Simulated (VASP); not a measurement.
InAs, 4 atoms in the cell. The cell holds a slab with vacuum, 4 atoms: a = 4.335 Å, b = 4.335 Å, c = 18.839 Å, α = 90.00°, β = 90.00°, γ = 120.00°. 

- Program: VASP 6.6.1
- Task: single point
- Functional: PBE
- Dispersion: D3(BJ)
- Potentials or basis: VASP PAW PBE potentials, release 64 (In_d, As)
- Cutoff: 400 eV
- k mesh: 6 × 6 × 1
- Occupations: gaussian, width 0.05 eV
- Spin: no spin polarisation
- Dipole correction: yes
- Further INCAR settings: ALGO = Normal; EDIFF = 1e-06; NBANDS = 26; NELMDL = -8

Potentials or basis: VASP PAW PBE potentials, release 64 (In_d, As).

Run with:

```bash
$ cat potpaw_PBE.64/In_d/POTCAR potpaw_PBE.64/As/POTCAR > POTCAR
$ mpirun -np 1 vasp_std > vasp.out
```

Hardware: 1 thread of Intel Xeon 8481C (shared host).

Estimate the wall time of this run.

Wall time 2.2 min on 1 thread of Intel Xeon 8481C, with other jobs on the host, peak memory 0.34 GiB. Counts: scf iterations 26, k points 13.
